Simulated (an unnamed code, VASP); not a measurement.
Two plane-wave programs on Ca3TiN

```
CELL_PARAMETERS angstrom
4.55542 0.00000 0.00000
0.00000 4.55542 0.00000
0.00000 0.00000 4.55542
ATOMIC_POSITIONS crystal
Ca 0.50000 0.50000 0.00000
Ca 0.00000 0.50000 0.50000
Ca 0.50000 0.00000 0.50000
Ti 0.00000 0.00000 0.00000
N 0.50000 0.50000 0.50000
```

Change from the starting cell: species swapped into the Tb3InN type (Pm-3m, No. 221).

Alike in both runs: task relaxation of cell and atoms; functional PBE; k mesh 4 × 4 × 4; occupations gaussian, width 0.1 eV; collinear spin.

|  | VASP | unnamed code |
| --- | --- | --- |
| version | VASP 6.6.1 | unnamed code |
| potentials or method | VASP PAW PBE potentials, release 64 (Ca_sv, Ti_sv, N), cutoff 600 eV | scalar-relativistic, plane waves, PAW |
| valence electrons in the cell | 47 | 47 |

```csv
,VASP,unnamed code,unnamed code less VASP
"gap on the k mesh at the Fermi level, each at its own relaxed structure (eV)",none,none,-
net moment per atom (μB),0.00,0.85,+0.848
size of the moment on the site where the two differ most (μB),0.00,2.41,+2.412
relaxed volume (Å³/atom),24.27,24.86,+0.586
relaxed length of the cell vector where the two differ most in proportion (Å),4.951,4.991,+0.0395
```

The net moments are unlike, so the other rows may belong to different states. Site moments also hang on the region over which each program counts them. A gap of «none» marks a metal or a gap that the smearing closes.

Noted on VASP's run: the volume moved by over 15 %.

Run times:

- unnamed code: 13 s of wall time on 1 thread of an AMD EPYC 9R45 (Zen 5), started by `dft run input.yaml --threads 1 --pin off --max-ram 2560MiB --backend cpu --events-out ev --progress --plain --runs-dir out`.

Each run was timed once on a host shared with other jobs, which can slow it. The unnamed code's time covers its whole relaxation, of 7 steps. The unnamed code was a development build. These times show the scale of the cost.
